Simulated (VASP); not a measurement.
# ZnS (P6_3mc) in VASP: a series of runs

ZnS is run at these levels: PBEsol, PBE, RPBE; tasks: single point.

All numbers are computed with VASP 6.6.1; they aren't measurements. Logs are shortened: lines on timing, memory, paths and dates and some standing lists are left out, and cuts for length are marked.

## 1. The cell of the first run

Symmetry: P6_3mc, No. 186, hexagonal system. Conventional cell: a = 3.807 Å, b = 3.807 Å, c = 6.248 Å, α = 90.00°, β = 90.00°, γ = 120.00°. Zn (site symmetry 3m) has 4 S at 2.33 to 2.34 Å within 3.1 Å. Within 3.1 Å of S (site symmetry 3m) lie 4 Zn at 2.33 to 2.34 Å.

## 2. Single point, PBEsol

INCAR

```
SYSTEM = ZnS
  PREC = Accurate
  ENCUT = 500
  EDIFF = 1E-6
  ISMEAR = 0
  SIGMA = 0.05
  LREAL = .False.
  LASPH = .True.
  NELM = 120
  ALGO = Normal
  ISIF = 2
  LWAVE = .False.
  LCHARG = .False.
  GGA = PS
  NBANDS = 26
  GGA_COMPAT = .False.
```

KPOINTS

```
Automatic mesh
0
Gamma
  8 8 4
  0 0 0
```

POSCAR

```
ZnS
1.0
    3.8068506044      0.0000000000      0.0000000000
   -1.9034253022      3.2968293318      0.0000000000
    0.0000000000      0.0000000000      6.2475893789
Zn S
2 2
Direct
    0.3333333333      0.6666666667      0.0054009070
    0.6666666667      0.3333333333      0.5054009070
    0.3333333333      0.6666666667      0.3795990930
    0.6666666667      0.3333333333      0.8795990930
```

Potentials or basis: VASP PAW PBE potentials, release 64 (Zn, S).

On the command line:

```bash
$ cat potpaw_PBE.64/Zn/POTCAR potpaw_PBE.64/S/POTCAR > POTCAR
$ mpirun -np 1 vasp_std > vasp.out
```

OUTCAR:

```text
SYSTEM = ZnS
   PREC = Accurate
   ENCUT = 500
   EDIFF = 1E-6
   ISMEAR = 0
   LREAL = .False.
   LASPH = .True.
   NELM = 120
   ISIF = 2
   GGA = PS

 ion  position               nearest neighbor table
   1  0.333  0.667  0.005-   4 2.33   4 2.33   4 2.33   3 2.34
   2  0.667  0.333  0.505-   3 2.33   3 2.33   3 2.33   4 2.34
   3  0.333  0.667  0.380-   2 2.33   2 2.33   2 2.33   1 2.34
   4  0.667  0.333  0.880-   1 2.33   1 2.33   1 2.33   2 2.34

  LATTYP: Found a hexagonal cell.
 ALAT       =     3.8068506044
 C/A-ratio  =     1.6411438294

  Lattice vectors:

 A1 = (   3.8068506044,   0.0000000000,   0.0000000000)
 A2 = (  -1.9034253022,   3.2968293318,   0.0000000000)
 A3 = (   0.0000000000,   0.0000000000,   6.2475893789)

Analysis of symmetry for initial positions (statically):
=====================================================================
 Subroutine PRICEL returns:
 Original cell was already a primitive cell.

 Routine SETGRP: Setting up the symmetry group for a
 hexagonal supercell.

 Subroutine GETGRP returns: Found 12 space group operations
 (whereof  6 operations were pure point group operations)
 out of a pool of 24 trial point group operations.

The static configuration has the point symmetry C_3v.
 The point group associated with its full space group is C_6v.

Analysis of symmetry for dynamics (positions and initial velocities):
=====================================================================
 Subroutine PRICEL returns:
 Original cell was already a primitive cell.

 Routine SETGRP: Setting up the symmetry group for a
 hexagonal supercell.

 Subroutine GETGRP returns: Found 12 space group operations
 (whereof  6 operations were pure point group operations)
 out of a pool of 24 trial point group operations.

The dynamic configuration has the point symmetry C_3v.
 The point group associated with its full space group is C_6v.

 Subroutine INISYM returns: Found 12 space group operations
 (whereof  6 operations are pure point group operations),
 and found     1 'primitive' translations

----------------------------------------------------------------------------------------

                                     Primitive cell

  volume of cell :      78.4106

  direct lattice vectors                    reciprocal lattice vectors
     3.806850604  0.000000000  0.000000000     0.262684330  0.151660869  0.000000000
    -1.903425302  3.296829332  0.000000000     0.000000000  0.303321737  0.000000000
     0.000000000  0.000000000  6.247589379     0.000000000  0.000000000  0.160061736

  length of vectors
     3.806850604  3.806850604  6.247589379     0.303321737  0.303321737  0.160061736

  position of ions in fractional coordinates (direct lattice)
     0.333333333  0.666666667  0.005400907
     0.666666667  0.333333333  0.505400907
     0.333333333  0.666666667  0.379599093
     0.666666667  0.333333333  0.879599093

  ion indices of the primitive-cell ions
   primitive index   ion index
                 1           1
                 2           2
                 3           3
                 4           4

----------------------------------------------------------------------------------------

 KPOINTS: Automatic mesh

Automatic generation of k-mesh.
 Grid dimensions read from file:
 generate k-points for:    8    8    4

 Generating k-lattice:

  Cartesian coordinates                     Fractional coordinates (reciprocal lattice)
     0.032835541  0.018957609  0.000000000     0.125000000 -0.000000000  0.000000000
     0.000000000  0.037915217  0.000000000     0.000000000  0.125000000  0.000000000
     0.000000000  0.000000000  0.040015434     0.000000000  0.000000000  0.250000000

  Length of vectors
     0.037915217  0.037915217  0.040015434

  Shift w.r.t. Gamma in fractional coordinates (k-lattice)
     0.000000000  0.000000000  0.000000000

 Subroutine IBZKPT returns following result:
 ===========================================

 Found     30 irreducible k-points:

 Following reciprocal coordinates:
            Coordinates               Weight
  0.000000  0.000000  0.000000      1.000000
  0.125000  0.000000  0.000000      6.000000
  0.250000  0.000000  0.000000      6.000000
  0.375000  0.000000  0.000000      6.000000
  0.500000  0.000000  0.000000      3.000000
  0.125000  0.125000  0.000000      6.000000
[... 16 lines left out ...]
  0.250000  0.000000  0.500000      6.000000
  0.375000  0.000000  0.500000      6.000000
 [... further k-points ...]
   k-points           NKPTS =     30   k-points in BZ     NKDIM =     30   number of bands    NBANDS=     26
   number of dos      NEDOS =    301   number of ions     NIONS =      4
   total plane-waves  NPLWV =  37632
   dimension x,y,z NGX =    28 NGY =   28 NGZ =   48
   dimension x,y,z NGXF=    56 NGYF=   56 NGZF=   96
   ions per type =               2   2
   NGX,Y,Z   is equivalent  to a cutoff of  12.23, 12.23, 12.77 a.u.
   NGXF,Y,Z  is equivalent  to a cutoff of  24.46, 24.46, 25.55 a.u.
 SYSTEM =  ZnS
   PREC   = accura    normal or accurate (medium, high low for compatibility)
   ISTART =      0    job   : 0-new  1-cont  2-samecut
   ICHARG =      2    charge: 1-file 2-atom 10-const
   ISPIN  =      1    spin polarized calculation?
   LNONCOLLINEAR =      F non collinear calculations
   LSORBIT =      F    spin-orbit coupling
   LASPH  =      T    aspherical Exc in radial PAW
   ENCUT  =  500.0 eV  36.75 Ry    6.06 a.u.   6.94  6.94 11.39*2*pi/ulx,y,z
   NELM   =    120;   NELMIN=  2; NELMDL= -5     # of ELM steps
   EDIFF  = 0.1E-05   stopping-criterion for ELM
   LREAL  =      F    real-space projection
[... 7 lines left out ...]
   TEBEG  =    0.0;   TEEND  =   0.0 temperature during run
   PSTRESS=    0.0 pullay stress
   NELECT =      36.0000    total number of electrons
   NUPDOWN=      -1.0000    fix difference up-down
   EMIN   =  10.00;   EMAX   =-10.00  energy-range for DOS
   EFERMI =   0.00;   METHOD = LEGACY
   ISMEAR =     0;   SIGMA  =   0.05  broadening in eV -4-tet -1-fermi 0-gaus
   EFERMI_NEDOS =   21; number of points for ismear=-14 and -15
   IALGO  =     38    algorithm
   IMIX   =      4    mixing-type and parameters
     AMIX     =   0.40;   BMIX     =  1.00
     AMIX_MAG =   1.60;   BMIX_MAG =  1.00
  volume/ion in A,a.u.               =      19.60       132.29
  Fermi-wavevector in a.u.,A,eV,Ry     =   1.262944  2.386618 21.701665  1.595027
  Thomas-Fermi vector in A             =   2.396326
   LORBIT       =      0    0 simple, 1 ext, 2 COOP (PROOUT), +10 PAW based schemes
   GGA     = PS    functional components
   LHFCALC =     F    Hartree Fock is set to
   AEXX    =    0.0000 exact exchange contribution
   IVDW    =     0    specifies the selected vdW correction
   LEPSILON=     F    determine dielectric tensor
   LRPA    =     F    only Hartree local field effects (RPA)
 non-spin polarized calculation
 Gauss-broadening in eV      SIGMA  =   0.05
  energy-cutoff  :      500.00
  volume of cell :       78.41
 maximum number of plane-waves:      2012
 NGX is ok and might be reduce to    28

 number of electron      35.9999993 magnetization

 Free energy of the ion-electron system (eV)
  ---------------------------------------------------
  ext. energy  EPLUGINS =         0.00000000
  ---------------------------------------------------
  free energy    TOTEN  =       -15.16176896 eV

  energy without entropy =      -15.16176896  energy(sigma->0) =      -15.16176896

 E-fermi :   2.3342     XC(G=0):  -9.8721

 val. band max:        2.0932055149   @ k =   0.0000   0.0000   0.0000
 cond. band min:       4.1674032408   @ k =   0.0000   0.0000   0.0000
 fundamental gap:      2.0741977259
 Fermi energy:         2.3342301862

 k-point     1 :       0.0000    0.0000    0.0000
  band No.  band energies     occupation
      1     -11.1340      2.00000
      2     -10.1741      2.00000
      3      -4.3128      2.00000
      4      -4.2973      2.00000
      5      -4.2973      2.00000
      6      -4.2147      2.00000
[... 18 lines left out ...]
     25       9.7120      0.00000
     26      11.1978      0.00000

 k-point     2 :       0.1250    0.0000    0.0000
  band No.  band energies     occupation
      1     -11.0268      2.00000
      2     -10.1143      2.00000
      3      -4.3101      2.00000
      4      -4.2878      2.00000
      5      -4.2766      2.00000
      6      -4.2037      2.00000
[... 18 lines left out ...]
     25      10.1861      0.00000
     26      10.5603      0.00000

 k-point     3 :       0.2500    0.0000    0.0000
  band No.  band energies     occupation
      1     -10.7387      2.00000
      2      -9.9750      2.00000
      3      -4.3179      2.00000
      4      -4.2490      2.00000
      5      -4.2333      2.00000
      6      -4.1457      2.00000
[... 18 lines left out ...]
     25      10.5099      0.00000
     26      10.8401      0.00000

 k-point     4 :       0.3750    0.0000    0.0000
  band No.  band energies     occupation
      1     -10.3818      2.00000
      2      -9.8645      2.00000
      3      -4.3021      2.00000
      4      -4.2025      2.00000
      5      -4.1916      2.00000
      6      -4.0280      2.00000
[... 18 lines left out ...]
     25      10.7919      0.00000
     26      12.3369      0.00000
[... 496 lines left out ...]
      1     -10.6078      2.00000
      2     -10.6078      2.00000
      3      -4.3109      2.00000
      4      -4.3109      2.00000
      5      -4.2378      2.00000
      6      -4.2378      2.00000
[... 18 lines left out ...]
     25       9.3017      0.00000
     26       9.3017      0.00000

 k-point    23 :       0.2500    0.0000    0.5000
  band No.  band energies     occupation
      1     -10.3781      2.00000
      2     -10.3781      2.00000
      3      -4.3221      2.00000
      4      -4.3221      2.00000
      5      -4.1756      2.00000
      6      -4.1756      2.00000
[... 18 lines left out ...]
     25      10.0931      0.00000
     26      10.0931      0.00000

 k-point    24 :       0.3750    0.0000    0.5000
  band No.  band energies     occupation
      1     -10.1238      2.00000
      2     -10.1238      2.00000
      3      -4.3157      2.00000
      4      -4.3157      2.00000
      5      -4.1179      2.00000
      6      -4.1179      2.00000
[... 18 lines left out ...]
     25      10.8045      0.00000
     26      10.8045      0.00000

 [... further k-points ...]

------------------------ aborting loop because EDIFF is reached ----------------------------------------

  FORCE on cell =-STRESS in cart. coord.  units (eV):
  Direction    XX          YY          ZZ          XY          YZ          ZX
  --------------------------------------------------------------------------------------
  -------------------------------------------------------------------------------------
  Total       -0.6287815     -0.6287815     -0.6439023      0.0000000      0.0000000      0.0000000
  in kB      -12.8480009    -12.8480009    -13.1569677      0.0000000      0.0000000      0.0000000
  external PRESSURE =     -12.9509898 kB  Pullay stress =       0.0000000 kB

 VOLUME and BASIS-vectors are now :
 -----------------------------------------------------------------------------
  energy-cutoff  :      500.00
  volume of cell :       78.41
      direct lattice vectors                 reciprocal lattice vectors
     3.806850604  0.000000000  0.000000000     0.262684330  0.151660869  0.000000000
    -1.903425302  3.296829332  0.000000000     0.000000000  0.303321737  0.000000000
     0.000000000  0.000000000  6.247589379     0.000000000  0.000000000  0.160061736

 POSITION                                       TOTAL-FORCE (eV/Angst)
 -----------------------------------------------------------------------------------
     -0.00000      2.19789      0.03374         0.000000     -0.000000     -0.003384
      1.90343      1.09894      3.15754        -0.000000      0.000000     -0.003384
     -0.00000      2.19789      2.37158        -0.000000      0.000000      0.003384
      1.90343      1.09894      5.49537        -0.000000      0.000000      0.003384
 -----------------------------------------------------------------------------------
    total drift:                               -0.000000     -0.000000     -0.000252

  FREE ENERGIE OF THE ION-ELECTRON SYSTEM (eV)
  ---------------------------------------------------
  free  energy   TOTEN  =       -15.1617689564 eV

  energy  without entropy=      -15.1617689564  energy(sigma->0) =      -15.16176896
```

Run time: 83 s. Hardware: 1 thread of Intel Xeon 8259CL, shared host; peak memory 0.21 GiB.

Results:

```
Free energy            : -15.1618 eV
Pressure               : -1.3 GPa
Largest force          : 0.003 eV/Å
Band gap on the k mesh : 2.07 eV
```

Forces on the atoms (eV/Å):
```
Zn   0.000  0.000 -0.003
Zn   0.000  0.000 -0.003
S    0.000  0.000  0.003
S    0.000  0.000  0.003
```

Caveat: the PAW data sets were made with another functional, which shifts forces and pressure a little. PBEsol gaps usually lie below the measured ones, often by a third to a half.

## 3. Single point, PBEsol (19.61 Å³/atom)

INCAR

```
SYSTEM = ZnS
PREC = Accurate
ENCUT = 500
EDIFF = 1E-6
ISMEAR = 0
SIGMA = 0.05
LREAL = .FALSE.
LASPH = .TRUE.
NELM = 120
ALGO = Normal
ISIF = 2
LWAVE = .FALSE.
LCHARG = .TRUE.
GGA = PS
LELF = .TRUE.
LVHAR = .TRUE.
NBANDS = 26
GGA_COMPAT = .FALSE.
```

KPOINTS

```
Automatic mesh
0
G
  8 8 4
  0 0 0
```

POSCAR

```
ZnS
1.0
    3.8073051804      0.0000000000      0.0000000000
   -1.9036525902      3.2972230062      0.0000000000
    0.0000000000      0.0000000000      6.2483354036
Zn S
2 2
Direct
    0.3333333333      0.6666666667      0.0054009070
    0.6666666667      0.3333333333      0.5054009070
    0.3333333333      0.6666666667      0.3795990930
    0.6666666667      0.3333333333      0.8795990930
```

Potentials or basis: VASP PAW PBE potentials, release 64 (Zn, S).

On the command line:

```bash
$ cat potpaw_PBE.64/Zn/POTCAR potpaw_PBE.64/S/POTCAR > POTCAR
$ mpirun -np 1 vasp_std > vasp.out
```

Wall time 88 s (1 thread of Intel Xeon 8259CL, shared host); peak memory 0.21 GiB.

Results (log left out):

```
Free energy            : -15.1615 eV
Pressure               : -1.3 GPa
Largest force          : 0.003 eV/Å
Band gap on the k mesh : 2.07 eV
```

Forces on the atoms (eV/Å):
```
Zn   0.000  0.000 -0.003
Zn   0.000  0.000 -0.003
S    0.000  0.000  0.003
S    0.000  0.000  0.003
```

Levels at points of the mesh, in eV from the valence-band top:
```
           k point  band 14  band 15  band 16  band 17  band 18  band 19  band 20  band 21  band 22  band 23
(0.00, 0.00, 0.00)    -0.91    -0.91    -0.09     0.00     0.00     2.07     2.99     6.22     6.22     6.48
(0.50, 0.00, 0.00)    -4.18    -3.34    -2.27    -1.73    -0.90     3.53     4.16     4.98     6.82     7.32
(0.00, 0.00, 0.50)    -2.92    -0.48    -0.48    -0.48    -0.48     3.45     3.45     6.68     6.68     6.68
(0.50, 0.00, 0.50)    -4.93    -1.66    -1.66    -1.64    -1.64     3.41     3.41     5.11     5.11     8.74
```

Caveat: the PAW data sets were made with another functional, which shifts forces and pressure a little.

(Continued in part 2 of 2.)
